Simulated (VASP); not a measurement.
# Nb16H (a cell with a defect) in VASP: single point with PBE

Aim: the single point of Nb16H (a cell with a defect) with PBE.

All numbers are computed with VASP 6.6.1; they aren't measurements. Logs are shortened: lines on timing, memory, paths and dates and some standing lists are left out, and cuts for length are marked.

### 1 The cell of the first run

The cell holds a defect, 17 atoms: a = 6.600 Å, b = 6.600 Å, c = 6.600 Å, α = 90.00°, β = 90.00°, γ = 90.00°.

### 2 Single point, PBE

File INCAR:

```
PREC = Accurate ; ENCUT = 520
EDIFF = 1E-6 ; ISMEAR = 0
SIGMA = 0.05 ; LREAL = Auto
LASPH = True ; NELM = 80
ALGO = Normal ; ISIF = 2
LWAVE = False ; LCHARG = True
GGA = PE ; LELF = True
LVHAR = True ; NBANDS = 118
```

File KPOINTS:

```
Automatic mesh
0
Gamma
  3 3 3
```

File POSCAR:

```
Nb16H
1.0
    6.6000000000      0.0000000000      0.0000000000
    0.0000000000      6.6000000000      0.0000000000
    0.0000000000      0.0000000000      6.6000000000
Nb H
16 1
Direct
    0.0002845455     -0.0017915152      0.0005072727
    0.5072990909     -0.0066462121      0.0005084848
   -0.0016033333      0.5010162121      0.0004909091
   -0.0007293939      0.0013581818      0.5005124242
    0.2483996970      0.2563362121      0.2597631818
    0.5004536364      0.4996036364      0.0004951515
    0.4999154545     -0.0000362121      0.5005116667
    0.7494290909      0.2478650000      0.2504730303
   -0.0030343939      0.5026578788      0.5004992424
    0.2500530303      0.7502254545      0.2509772727
    0.2483960606      0.2563369697      0.7412546970
    0.4985821212      0.5011850000      0.5004990909
    0.7506525758      0.7472142424      0.2499577273
    0.7494216667      0.2478719697      0.7505354545
    0.2500506061      0.7502350000      0.7500328788
    0.7506469697      0.7472181818      0.7510374242
    0.2672057576      0.1478456061      0.0005253030
```

Potentials or basis: VASP PAW PBE potentials, release 64 (Nb_sv, H).

The run is started by

```bash
> cat potpaw_PBE.64/Nb_sv/POTCAR potpaw_PBE.64/H/POTCAR > POTCAR
> mpirun -np 1 vasp_std > vasp.out
```

OUTCAR:

```text
PREC = Accurate
   ENCUT = 520
   EDIFF = 1E-6
   ISMEAR = 0
   LREAL = Auto
   LASPH = True
   NELM = 80
   ISIF = 2
   GGA = PE

 ion  position               nearest neighbor table
   1  0.000  0.998  0.001-  15 2.85  10 2.85  13 2.86  16 2.86   8 2.86  14 2.86  11 2.92   5 2.92

   2  0.507  0.993  0.001-  17 1.88  13 2.82  16 2.82   8 2.85  14 2.85  10 2.86  15 2.86   5 2.98
                            11 2.98
   3  0.998  0.501  0.000-  16 2.83  13 2.83  15 2.86  10 2.86  14 2.87   8 2.87  11 2.87   5 2.87

   4  0.999  0.001  0.501-  11 2.84   5 2.84  14 2.84   8 2.84  15 2.86  10 2.86  16 2.87  13 2.87

   5  0.248  0.256  0.260-  17 1.86  12 2.80   9 2.81   4 2.84   7 2.85   3 2.87   6 2.88   1 2.92
                             2 2.98
   6  0.500  0.500  0.000-  16 2.85  13 2.85  14 2.86   8 2.86  15 2.86  10 2.86  11 2.88   5 2.88

   7  0.500  1.000  0.501-  14 2.85   8 2.85  11 2.85   5 2.85  15 2.85  10 2.85  16 2.87  13 2.87

   8  0.749  0.248  0.250-   4 2.84   2 2.85   7 2.85   1 2.86   6 2.86   3 2.87   9 2.87  12 2.87

   9  0.997  0.503  0.500-   5 2.81  11 2.81  13 2.83  16 2.83  10 2.86  15 2.86   8 2.87  14 2.87

  10  0.250  0.750  0.251-  12 2.85   1 2.85   7 2.85   9 2.86   2 2.86   3 2.86   4 2.86   6 2.86

  11  0.248  0.256  0.741-  17 1.86  12 2.80   9 2.81   4 2.84   7 2.85   3 2.87   6 2.88   1 2.92
                             2 2.98
  12  0.499  0.501  0.500-   5 2.80  11 2.80  10 2.85  15 2.85  16 2.85  13 2.85  14 2.87   8 2.87

  13  0.751  0.747  0.250-   2 2.82   9 2.83   3 2.83   6 2.85  12 2.85   1 2.86   4 2.87   7 2.87

  14  0.749  0.248  0.751-   4 2.84   2 2.85   7 2.85   1 2.86   6 2.86   3 2.87   9 2.87  12 2.87

  15  0.250  0.750  0.750-  12 2.85   1 2.85   7 2.85   9 2.86   2 2.86   3 2.86   4 2.86   6 2.86

  16  0.751  0.747  0.751-   2 2.82   9 2.83   3 2.83   6 2.85  12 2.85   1 2.86   4 2.87   7 2.87

  17  0.267  0.148  0.001-   5 1.86  11 1.86   2 1.88

  LATTYP: Found a simple cubic cell.
 ALAT       =     6.6000000000

  Lattice vectors:

 A1 = (   6.6000000000,   0.0000000000,   0.0000000000)
 A2 = (   0.0000000000,   6.6000000000,   0.0000000000)
 A3 = (   0.0000000000,   0.0000000000,   6.6000000000)

Analysis of symmetry for initial positions (statically):
=====================================================================
 Subroutine PRICEL returns:
 Original cell was already a primitive cell.

 Routine SETGRP: Setting up the symmetry group for a
 simple cubic supercell.

 Subroutine GETGRP returns: Found  1 space group operations
 (whereof  1 operations were pure point group operations)
 out of a pool of 48 trial point group operations.

The static configuration has the point symmetry C_1 .

Analysis of symmetry for dynamics (positions and initial velocities):
=====================================================================
 Subroutine PRICEL returns:
 Original cell was already a primitive cell.

 Routine SETGRP: Setting up the symmetry group for a
 simple cubic supercell.

 Subroutine GETGRP returns: Found  1 space group operations
 (whereof  1 operations were pure point group operations)
 out of a pool of 48 trial point group operations.

The dynamic configuration has the point symmetry C_1 .

 Subroutine INISYM returns: Found  1 space group operations
 (whereof  1 operations are pure point group operations),
 and found     1 'primitive' translations

----------------------------------------------------------------------------------------

                                     Primitive cell

  volume of cell :     287.4960

  direct lattice vectors                    reciprocal lattice vectors
     6.600000000  0.000000000  0.000000000     0.151515152  0.000000000  0.000000000
     0.000000000  6.600000000  0.000000000     0.000000000  0.151515152  0.000000000
     0.000000000  0.000000000  6.600000000     0.000000000  0.000000000  0.151515152

  length of vectors
     6.600000000  6.600000000  6.600000000     0.151515152  0.151515152  0.151515152

  position of ions in fractional coordinates (direct lattice)
     0.000284546  0.998208485  0.000507273
     0.507299091  0.993353788  0.000508485
     0.998396667  0.501016212  0.000490909
     0.999270606  0.001358182  0.500512424
     0.248399697  0.256336212  0.259763182
     0.500453636  0.499603636  0.000495151
[... 9 lines left out ...]
     0.750646970  0.747218182  0.751037424
     0.267205758  0.147845606  0.000525303

  ion indices of the primitive-cell ions
   primitive index   ion index
                 1           1
                 2           2
                 3           3
                 4           4
                 5           5
                 6           6
[... 9 lines left out ...]
                16          16
                17          17

----------------------------------------------------------------------------------------

 KPOINTS: Automatic mesh

Automatic generation of k-mesh.
 Grid dimensions read from file:
 generate k-points for:    3    3    3

 Generating k-lattice:

  Cartesian coordinates                     Fractional coordinates (reciprocal lattice)
     0.050505051  0.000000000  0.000000000     0.333333333  0.000000000  0.000000000
     0.000000000  0.050505051  0.000000000     0.000000000  0.333333333  0.000000000
     0.000000000  0.000000000  0.050505051     0.000000000  0.000000000  0.333333333

  Length of vectors
     0.050505051  0.050505051  0.050505051

  Shift w.r.t. Gamma in fractional coordinates (k-lattice)
     0.000000000  0.000000000  0.000000000

 Subroutine IBZKPT returns following result:
 ===========================================

 Found     14 irreducible k-points:

 Following reciprocal coordinates:
            Coordinates               Weight
  0.000000  0.000000  0.000000      1.000000
  0.333333  0.000000  0.000000      2.000000
  0.000000  0.333333  0.000000      2.000000
  0.000000  0.000000  0.333333      2.000000
  0.333333  0.333333  0.000000      2.000000
  0.000000  0.333333  0.333333      2.000000
  0.333333  0.000000  0.333333      2.000000
 -0.333333  0.333333  0.000000      2.000000
 -0.333333  0.000000  0.333333      2.000000
  0.000000 -0.333333  0.333333      2.000000
  0.333333  0.333333  0.333333      2.000000
 -0.333333  0.333333  0.333333      2.000000
 -0.333333 -0.333333  0.333333      2.000000
  0.333333 -0.333333  0.333333      2.000000
   k-points           NKPTS =     14   k-points in BZ     NKDIM =     14   number of bands    NBANDS=    118
   number of dos      NEDOS =    301   number of ions     NIONS =     17
   total plane-waves  NPLWV = 125000
   dimension x,y,z NGX =    50 NGY =   50 NGZ =   50
   dimension x,y,z NGXF=   100 NGYF=  100 NGZF=  100
   ions per type =              16   1
   NGX,Y,Z   is equivalent  to a cutoff of  12.59, 12.59, 12.59 a.u.
   NGXF,Y,Z  is equivalent  to a cutoff of  25.19, 25.19, 25.19 a.u.
 SYSTEM =  unknown system
   PREC   = accura    normal or accurate (medium, high low for compatibility)
   ISTART =      0    job   : 0-new  1-cont  2-samecut
   ICHARG =      2    charge: 1-file 2-atom 10-const
   ISPIN  =      1    spin polarized calculation?
   LNONCOLLINEAR =      F non collinear calculations
   LSORBIT =      F    spin-orbit coupling
   LASPH  =      T    aspherical Exc in radial PAW
   ENCUT  =  520.0 eV  38.22 Ry    6.18 a.u.  12.27 12.27 12.27*2*pi/ulx,y,z
   NELM   =     80;   NELMIN=  2; NELMDL= -5     # of ELM steps
   EDIFF  = 0.1E-05   stopping-criterion for ELM
   LREAL  =      T    real-space projection
   EDIFFG = 0.1E-04   stopping-criterion for IOM
   NSW    =      0    number of steps for IOM
   IBRION =     -1    ionic relax: 0-MD 1-quasi-New 2-CG
   NFREE  =      0    steps in history (QN), initial steepest desc. (CG)
   ISIF   =      2    stress and relaxation
   ISYM   =      2    0-nonsym 1-usesym 2-fastsym
   POTIM  = 0.5000    time-step for ionic-motion
   TEBEG  =    0.0;   TEEND  =   0.0 temperature during run
   PSTRESS=    0.0 pullay stress
   NELECT =     209.0000    total number of electrons
   NUPDOWN=      -1.0000    fix difference up-down
   EMIN   =  10.00;   EMAX   =-10.00  energy-range for DOS
   EFERMI =   0.00;   METHOD = LEGACY
   ISMEAR =     0;   SIGMA  =   0.05  broadening in eV -4-tet -1-fermi 0-gaus
   EFERMI_NEDOS =   21; number of points for ismear=-14 and -15
   IALGO  =     38    algorithm
   IMIX   =      4    mixing-type and parameters
     AMIX     =   0.40;   BMIX     =  1.00
     AMIX_MAG =   1.60;   BMIX_MAG =  1.00
  volume/ion in A,a.u.               =      16.91       114.12
  Fermi-wavevector in a.u.,A,eV,Ry     =   1.472018  2.781710 29.481589  2.166836
  Thomas-Fermi vector in A             =   2.587083
   LORBIT       =      0    0 simple, 1 ext, 2 COOP (PROOUT), +10 PAW based schemes
   GGA     = PE    functional components
   LHFCALC =     F    Hartree Fock is set to
   AEXX    =    0.0000 exact exchange contribution
   IVDW    =     0    specifies the selected vdW correction
   LEPSILON=     F    determine dielectric tensor
   LRPA    =     F    only Hartree local field effects (RPA)
 non-spin polarized calculation
 Gauss-broadening in eV      SIGMA  =   0.05
  energy-cutoff  :      520.00
  volume of cell :      287.50
 maximum number of plane-waves:      7809
 NGX is ok and might be reduce to    50

 number of electron     209.0000022 magnetization

 Free energy of the ion-electron system (eV)
  ---------------------------------------------------
  ext. energy  EPLUGINS =         0.00000000
  ---------------------------------------------------
  free energy    TOTEN  =      -167.43069083 eV

  energy without entropy =     -167.41780194  energy(sigma->0) =     -167.42424639

 E-fermi :  11.2444     XC(G=0): -12.5426

 val. band max:       11.2308706150   @ k =   0.0000   0.3333   0.0000
 cond. band min:      11.2560151186   @ k =  -0.3333   0.3333   0.0000
 fundamental gap:      0.0251445037
 Fermi energy:        11.2443666106

 k-point     1 :       0.0000    0.0000    0.0000
  band No.  band energies     occupation
      1     -43.0815      2.00000
      2     -42.9051      2.00000
      3     -42.8927      2.00000
      4     -42.8646      2.00000
      5     -42.8596      2.00000
      6     -42.8476      2.00000
[... 108 lines left out ...]
    115      13.5333      0.00000
    116      13.5505      0.00000
[... 1545 lines left out ...]
    115      13.6590      0.00000
    116      13.7312      0.00000
 [bands above 116 left out]

------------------------ aborting loop because EDIFF is reached ----------------------------------------

  FORCE on cell =-STRESS in cart. coord.  units (eV):
  Direction    XX          YY          ZZ          XY          YZ          ZX
  --------------------------------------------------------------------------------------
  -------------------------------------------------------------------------------------
  Total        3.2766777      3.5579022      5.0603728     -0.5844387      0.0016235     -0.0005328
  in kB       18.2604930     19.8277203     28.2007910     -3.2569998      0.0090478     -0.0029694
  external PRESSURE =      22.0963348 kB  Pullay stress =       0.0000000 kB

 VOLUME and BASIS-vectors are now :
 -----------------------------------------------------------------------------
  energy-cutoff  :      520.00
  volume of cell :      287.50
      direct lattice vectors                 reciprocal lattice vectors
     6.600000000  0.000000000  0.000000000     0.151515152  0.000000000  0.000000000
     0.000000000  6.600000000  0.000000000     0.000000000  0.151515152  0.000000000
     0.000000000  0.000000000  6.600000000     0.000000000  0.000000000  0.151515152

 POSITION                                       TOTAL-FORCE (eV/Angst)
 -----------------------------------------------------------------------------------
      0.00188      6.58818      0.00335        -0.000959     -0.004717     -0.000211
      3.34817      6.55614      0.00336         0.034499      0.020022      0.000450
      6.58942      3.30671      0.00324         0.034377      0.003690      0.000637
      6.59519      0.00896      3.30338         0.014393      0.032606     -0.000585
      1.63944      1.69182      1.71444         0.044831      0.035432     -0.025596
      3.30299      3.29738      0.00327         0.021657      0.019789     -0.000190
[... 9 lines left out ...]
      4.95427      4.93164      4.95685         0.012358      0.019174     -0.001868
      1.76356      0.97578      0.00347        -0.322842     -0.312152     -0.001167
 -----------------------------------------------------------------------------------
    total drift:                                0.000147      0.003806      0.000516

  FREE ENERGIE OF THE ION-ELECTRON SYSTEM (eV)
  ---------------------------------------------------
  free  energy   TOTEN  =      -167.4306908306 eV

  energy  without entropy=     -167.4178019431  energy(sigma->0) =     -167.42424639
```

Wall time 26 min (1 thread of Intel Xeon 8481C, shared host); peak memory 0.53 GiB.

What came out:

| Quantity | Value |
| --- | --- |
| Free energy | -167.4307 eV |
| Pressure | 2.2 GPa |
| Largest force | 0.449 eV/Å |
| Band gap on the k mesh | zero (an odd number of electrons rules out a gap without spin polarisation) |

Forces on the atoms (eV/Å):
```
Nb  -0.001 -0.005  0.000
Nb   0.034  0.020  0.000
Nb   0.034  0.004  0.001
Nb   0.014  0.033 -0.001
Nb   0.045  0.035 -0.026
Nb   0.022  0.020  0.000
Nb   0.023  0.022  0.000
Nb   0.016  0.010 -0.003
Nb   0.016  0.023  0.000
Nb   0.015  0.019  0.010
Nb   0.045  0.035  0.027
Nb   0.004  0.025  0.000
Nb   0.012  0.020  0.003
Nb   0.016  0.010  0.003
Nb   0.015  0.021 -0.012
Nb   0.012  0.019 -0.002
H   -0.323 -0.312 -0.001
```

Stress tensor (GPa, compression positive):
```
 1.83 -0.33  0.00
-0.33  1.98  0.00
 0.00  0.00  2.82
```

The gap in the log of VASP goes by the Fermi energy; the results here count the filled bands.